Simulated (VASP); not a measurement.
# Ti2Ge6Mo (Fmmm) in VASP: single point with PBE

Aim: the single point of Ti2Ge6Mo with PBE.

Program: VASP 6.6.1. These are calculated values, not measurements. Logs are shortened: lines on timing, memory, paths and dates and some standing lists are left out, and cuts for length are marked.

## 1. The cell of the first run

It takes space group Fmmm (No. 69, orthorhombic). The conventional cell has a = 4.743 Å, b = 8.485 Å, c = 14.285 Å, α = 90.00°, β = 90.00°, γ = 90.00°. Ti (site symmetry mm2) has 10 Ge at 2.74 to 2.87 Å and 2 Ti at 3.30 Å and 2 Mo at 3.39 Å within 3.6 Å. Ge (site symmetry m) has 1 Mo at 2.72 Å and 4 Ti at 2.74 to 2.87 Å and 9 Ge at 2.75 to 3.41 Å within 3.6 Å. Within 3.6 Å of Ge (site symmetry m2m) lie 3 Mo at 2.74 to 2.87 Å and 9 Ge at 2.75 to 3.34 Å and 2 Ti at 2.79 Å. Mo (site symmetry mmm) has 10 Ge at 2.72 to 2.87 Å and 4 Ti at 3.39 Å within 3.6 Å.

## 2. Single point, PBE

Input file INCAR:

```
SYSTEM = Ti2Ge6Mo
PREC = Accurate
ENCUT = 500
EDIFF = 1E-6
ISMEAR = 0
SIGMA = 0.1
LREAL = .FALSE.
LASPH = .TRUE.
NELM = 120
ALGO = Normal
ISIF = 2
LWAVE = .FALSE.
LCHARG = .TRUE.
GGA = PE
LVHAR = .TRUE.
NBANDS = 71
GGA_COMPAT = .FALSE.
KPAR = 4
```

Input file KPOINTS:

```
regular mesh
0
G
  10 10 10
  0 0 0
```

Input file POSCAR:

```
Ti2Ge6Mo
1.0
    0.0000000000      4.2423831000      7.1422552000
    2.3717241000      0.0000000000      7.1422552000
    2.3717241000      4.2423831000      0.0000000000
Ti Ge Mo
2 6 1
Direct
    0.6696910000      0.6696910000      0.3303090000
    0.3303090000      0.3303090000      0.6696910000
    0.0018880000      0.3264800000      0.6735200000
    0.3378750000      0.6621250000      0.3378750000
    0.6735200000      0.9981120000      0.0018880000
    0.3264800000      0.0018880000      0.9981120000
    0.6621250000      0.3378750000      0.6621250000
    0.9981120000      0.6735200000      0.3264800000
    0.0000000000      0.0000000000      0.0000000000
```

Potentials or basis: VASP PAW PBE potentials, release 64 (Ti_sv, Ge_d, Mo_sv).

The run is started by

```bash
> cat potpaw_PBE.64/Ti_sv/POTCAR potpaw_PBE.64/Ge_d/POTCAR potpaw_PBE.64/Mo_sv/POTCAR > POTCAR
> mpirun -np 4 vasp_std > vasp.out
```

OUTCAR:

```text
SYSTEM = Ti2Ge6Mo
   PREC = Accurate
   ENCUT = 500
   EDIFF = 1E-6
   ISMEAR = 0
   LREAL = .FALSE.
   LASPH = .TRUE.
   NELM = 120
   ISIF = 2
   GGA = PE

 ion  position               nearest neighbor table
   1  0.670  0.670  0.330-   5 2.74   8 2.74   6 2.74   6 2.74   3 2.74   3 2.74   7 2.79   4 2.79
                             3 2.87   6 2.87
   2  0.330  0.330  0.670-   3 2.74   6 2.74   8 2.74   8 2.74   5 2.74   5 2.74   4 2.79   7 2.79
                             5 2.87   8 2.87
   3  0.002  0.326  0.674-   9 2.72   2 2.74   1 2.74   1 2.74   6 2.75   7 2.78   6 2.80   6 2.80
                             1 2.87   8 2.87
   4  0.338  0.662  0.338-   9 2.74   9 2.74   7 2.75   6 2.78   8 2.78   2 2.79   1 2.79   7 2.80
                             7 2.80   9 2.87
   5  0.674  0.998  0.002-   9 2.72   1 2.74   2 2.74   2 2.74   8 2.75   7 2.78   8 2.80   8 2.80
                             2 2.87   6 2.87
   6  0.326  0.002  0.998-   9 2.72   2 2.74   1 2.74   1 2.74   3 2.75   4 2.78   3 2.80   3 2.80
                             1 2.87   5 2.87
   7  0.662  0.338  0.662-   9 2.74   9 2.74   4 2.75   3 2.78   5 2.78   2 2.79   1 2.79   4 2.80
                             4 2.80   9 2.87
   8  0.998  0.674  0.326-   9 2.72   1 2.74   2 2.74   2 2.74   5 2.75   4 2.78   5 2.80   5 2.80
                             2 2.87   3 2.87
   9  0.000  0.000  0.000-   3 2.72   5 2.72   6 2.72   8 2.72   7 2.74   7 2.74   4 2.74   4 2.74
                             7 2.87   4 2.87

  LATTYP: Found a face centered orthorhombic cell.
 ALAT       =     4.7434482000
 B/A-ratio  =     1.7887338160
 C/A-ratio  =     3.0114190769

  Lattice vectors:

 A1 = (   0.0000000000,   4.2423831000,   7.1422552000)
 A2 = (   2.3717241000,   0.0000000000,   7.1422552000)
 A3 = (   2.3717241000,   4.2423831000,   0.0000000000)

Analysis of symmetry for initial positions (statically):
=====================================================================
 Subroutine PRICEL returns:
 Original cell was already a primitive cell.

 Routine SETGRP: Setting up the symmetry group for a
 face centered orthorhombic supercell.

 Subroutine GETGRP returns: Found  8 space group operations
 (whereof  8 operations were pure point group operations)
 out of a pool of  8 trial point group operations.

The static configuration has the point symmetry D_2h.

Analysis of symmetry for dynamics (positions and initial velocities):
=====================================================================
 Subroutine PRICEL returns:
 Original cell was already a primitive cell.

 Routine SETGRP: Setting up the symmetry group for a
 face centered orthorhombic supercell.

 Subroutine GETGRP returns: Found  8 space group operations
 (whereof  8 operations were pure point group operations)
 out of a pool of  8 trial point group operations.

The dynamic configuration has the point symmetry D_2h.

 Subroutine INISYM returns: Found  8 space group operations
 (whereof  8 operations are pure point group operations),
 and found     1 'primitive' translations

----------------------------------------------------------------------------------------

                                     Primitive cell

  volume of cell :     143.7273

  direct lattice vectors                    reciprocal lattice vectors
     0.000000000  4.242383100  7.142255200    -0.210817101  0.117858286  0.070005900
     2.371724100  0.000000000  7.142255200     0.210817101 -0.117858286  0.070005900
     2.371724100  4.242383100  0.000000000     0.210817101  0.117858286 -0.070005900

  length of vectors
     8.307203122  7.525748106  4.860338422     0.251466204  0.251466204  0.251466204

  position of ions in fractional coordinates (direct lattice)
     0.669691000  0.669691000  0.330309000
     0.330309000  0.330309000  0.669691000
     0.001888000  0.326480000  0.673520000
     0.337875000  0.662125000  0.337875000
     0.673520000  0.998112000  0.001888000
     0.326480000  0.001888000  0.998112000
     0.662125000  0.337875000  0.662125000
     0.998112000  0.673520000  0.326480000
     0.000000000  0.000000000  0.000000000

  ion indices of the primitive-cell ions
   primitive index   ion index
                 1           1
                 2           2
                 3           3
                 4           4
                 5           5
                 6           6
                 7           7
                 8           8
                 9           9

----------------------------------------------------------------------------------------

 KPOINTS: regular mesh

Automatic generation of k-mesh.
 Grid dimensions read from file:
 generate k-points for:   10   10   10

 Generating k-lattice:

  Cartesian coordinates                     Fractional coordinates (reciprocal lattice)
    -0.021081710  0.011785829  0.007000590     0.100000000  0.000000000  0.000000000
     0.021081710 -0.011785829  0.007000590    -0.000000000  0.100000000 -0.000000000
     0.021081710  0.011785829 -0.007000590     0.000000000  0.000000000  0.100000000

  Length of vectors
     0.025146620  0.025146620  0.025146620

  Shift w.r.t. Gamma in fractional coordinates (k-lattice)
     0.000000000  0.000000000  0.000000000

 Subroutine IBZKPT returns following result:
 ===========================================

 Found    171 irreducible k-points:

 Following reciprocal coordinates:
            Coordinates               Weight
  0.000000  0.000000  0.000000      1.000000
  0.100000 -0.000000  0.000000      8.000000
  0.200000 -0.000000  0.000000      8.000000
  0.300000 -0.000000 -0.000000      8.000000
  0.400000 -0.000000 -0.000000      8.000000
  0.500000 -0.000000  0.000000      4.000000
[... 16 lines left out ...]
  0.300000  0.300000  0.000000      2.000000
  0.400000  0.300000 -0.000000      8.000000
 [... further k-points ...]
   k-points           NKPTS =    171   k-points in BZ     NKDIM =    171   number of bands    NBANDS=     71
   number of dos      NEDOS =    301   number of ions     NIONS =      9
   total plane-waves  NPLWV = 129024
   dimension x,y,z NGX =    64 NGY =   56 NGZ =   36
   dimension x,y,z NGXF=   128 NGYF=  112 NGZF=   72
   ions per type =               2   6   1
   NGX,Y,Z   is equivalent  to a cutoff of  12.81, 12.37, 12.31 a.u.
   NGXF,Y,Z  is equivalent  to a cutoff of  25.62, 24.74, 24.63 a.u.
 SYSTEM =  Ti2Ge6Mo
   PREC   = accura    normal or accurate (medium, high low for compatibility)
   ISTART =      0    job   : 0-new  1-cont  2-samecut
   ICHARG =      2    charge: 1-file 2-atom 10-const
   ISPIN  =      1    spin polarized calculation?
   LNONCOLLINEAR =      F non collinear calculations
   LSORBIT =      F    spin-orbit coupling
   LASPH  =      T    aspherical Exc in radial PAW
   ENCUT  =  500.0 eV  36.75 Ry    6.06 a.u.  15.15 13.72  8.86*2*pi/ulx,y,z
   NELM   =    120;   NELMIN=  2; NELMDL= -5     # of ELM steps
   EDIFF  = 0.1E-05   stopping-criterion for ELM
   LREAL  =      F    real-space projection
   EDIFFG = 0.1E-04   stopping-criterion for IOM
   NSW    =      0    number of steps for IOM
   IBRION =     -1    ionic relax: 0-MD 1-quasi-New 2-CG
   NFREE  =      0    steps in history (QN), initial steepest desc. (CG)
   ISIF   =      2    stress and relaxation
   ISYM   =      2    0-nonsym 1-usesym 2-fastsym
   POTIM  = 0.5000    time-step for ionic-motion
   TEBEG  =    0.0;   TEEND  =   0.0 temperature during run
   PSTRESS=    0.0 pullay stress
   NELECT =     122.0000    total number of electrons
   NUPDOWN=      -1.0000    fix difference up-down
   EMIN   =  10.00;   EMAX   =-10.00  energy-range for DOS
   EFERMI =   0.00;   METHOD = LEGACY
   ISMEAR =     0;   SIGMA  =   0.10  broadening in eV -4-tet -1-fermi 0-gaus
   EFERMI_NEDOS =   21; number of points for ismear=-14 and -15
   IALGO  =     38    algorithm
   IMIX   =      4    mixing-type and parameters
     AMIX     =   0.40;   BMIX     =  1.00
     AMIX_MAG =   1.60;   BMIX_MAG =  1.00
  volume/ion in A,a.u.               =      15.97       107.77
  Fermi-wavevector in a.u.,A,eV,Ry     =   1.550059  2.929187 32.690497  2.402684
  Thomas-Fermi vector in A             =   2.654777
   LORBIT       =      0    0 simple, 1 ext, 2 COOP (PROOUT), +10 PAW based schemes
   GGA     = PE    functional components
   LHFCALC =     F    Hartree Fock is set to
   AEXX    =    0.0000 exact exchange contribution
   IVDW    =     0    specifies the selected vdW correction
   LEPSILON=     F    determine dielectric tensor
   LRPA    =     F    only Hartree local field effects (RPA)
 non-spin polarized calculation
 Gauss-broadening in eV      SIGMA  =   0.10
  energy-cutoff  :      500.00
  volume of cell :      143.73
 maximum number of plane-waves:      3680
 NGX is ok and might be reduce to    64

 number of electron     122.0000007 magnetization

 Free energy of the ion-electron system (eV)
  ---------------------------------------------------
  ext. energy  EPLUGINS =         0.00000000
  ---------------------------------------------------
  free energy    TOTEN  =       -55.90101181 eV

  energy without entropy =      -55.87861330  energy(sigma->0) =      -55.88981255

 E-fermi :   8.6251     XC(G=0): -12.2302

 val. band max:        8.6229482864   @ k =   0.4000  -0.0000  -0.0000
 cond. band min:       8.6292793997   @ k =  -0.3000   0.1000   0.4000
 fundamental gap:      0.0063311132
 Fermi energy:         8.6250853612

 k-point     1 :       0.0000    0.0000    0.0000
  band No.  band energies     occupation
      1     -51.8950      2.00000
      2     -47.9175      2.00000
      3     -47.9085      2.00000
      4     -26.0480      2.00000
      5     -26.0330      2.00000
      6     -25.9572      2.00000
[... 63 lines left out ...]
     70      11.9341      0.00000
     71      12.0939      0.00000
[... 1700 lines left out ...]
     70      11.6690      0.00000
     71      12.2273      0.00000

 [... further k-points ...]

------------------------ aborting loop because EDIFF is reached ----------------------------------------

  FORCE on cell =-STRESS in cart. coord.  units (eV):
  Direction    XX          YY          ZZ          XY          YZ          ZX
  --------------------------------------------------------------------------------------
  -------------------------------------------------------------------------------------
  Total        0.0425017      0.0571192      0.0440219     -0.0000000      0.0000000      0.0000000
  in kB        0.4737805      0.6367273      0.4907273     -0.0000000      0.0000000      0.0000000
  external PRESSURE =       0.5337450 kB  Pullay stress =       0.0000000 kB

 VOLUME and BASIS-vectors are now :
 -----------------------------------------------------------------------------
  energy-cutoff  :      500.00
  volume of cell :      143.73
      direct lattice vectors                 reciprocal lattice vectors
     0.000000000  4.242383100  7.142255200    -0.210817101  0.117858286  0.070005900
     2.371724100  0.000000000  7.142255200     0.210817101 -0.117858286  0.070005900
     2.371724100  4.242383100  0.000000000     0.210817101  0.117858286 -0.070005900

 POSITION                                       TOTAL-FORCE (eV/Angst)
 -----------------------------------------------------------------------------------
      2.37172      4.24238      9.56621         0.000000     -0.000000      0.000619
      2.37172      4.24238      4.71830        -0.000000     -0.000000     -0.000619
      2.37172      2.86534      2.34529         0.000000     -0.003853      0.006438
      2.37172      2.86679      7.14226        -0.000000      0.000035      0.000000
      2.37172      2.86534     11.93922         0.000000     -0.003853     -0.006438
      2.37172      5.61943      2.34529         0.000000      0.003853      0.006438
      2.37172      5.61798      7.14226        -0.000000     -0.000035      0.000000
      2.37172      5.61943     11.93922         0.000000      0.003853     -0.006438
      0.00000      0.00000      0.00000         0.000000     -0.000000      0.000000
 -----------------------------------------------------------------------------------
    total drift:                                0.000000      0.000000      0.000000

  FREE ENERGIE OF THE ION-ELECTRON SYSTEM (eV)
  ---------------------------------------------------
  free  energy   TOTEN  =       -55.9010118076 eV

  energy  without entropy=      -55.8786132977  energy(sigma->0) =      -55.88981255
```

Run time: 25 min. Hardware: 4 MPI ranks of Oxide Virtual Turin-like, shared host; peak memory 1.3 GiB.

What came out:

```yaml
Free_energy: -55.9010 eV
Pressure: 0.1 GPa
Largest_force: 0.008 eV/Å
Band_gap_on_the_k_mesh: zero (bands 61 and 62 overlap by 1.22 eV)
```

Forces in eV/Å, atoms in the order of the input:
```
Ti   0.000  0.000  0.001
Ti   0.000  0.000 -0.001
Ge   0.000 -0.004  0.006
Ge   0.000  0.000  0.000
Ge   0.000 -0.004 -0.006
Ge   0.000  0.004  0.006
Ge   0.000  0.000  0.000
Ge   0.000  0.004 -0.006
Mo   0.000  0.000  0.000
```

Levels at points of the mesh, in eV from the Fermi level:
```tsv
k point	band 57	band 58	band 59	band 60	band 61	band 62	band 63	band 64	band 65	band 66
(0.00, 0.00, 0.00)	-1.21	-0.96	-0.91	-0.84	-0.70	-0.41	1.61	2.83	3.03	3.08
(0.50, 0.00, 0.00)	-1.27	-1.03	-0.42	-0.24	-0.08	0.21	1.08	1.84	2.06	2.20
(0.50, 0.50, 0.00)	-1.34	-0.76	-0.65	-0.65	-0.58	-0.42	0.15	1.87	2.09	2.52
(0.50, 0.00, 0.50)	-0.65	-0.42	-0.42	-0.22	0.26	0.31	0.74	0.88	1.50	1.61
(0.00, 0.50, 0.50)	-0.67	-0.09	-0.01	0.13	0.57	0.70	0.79	0.96	1.17	1.48
```
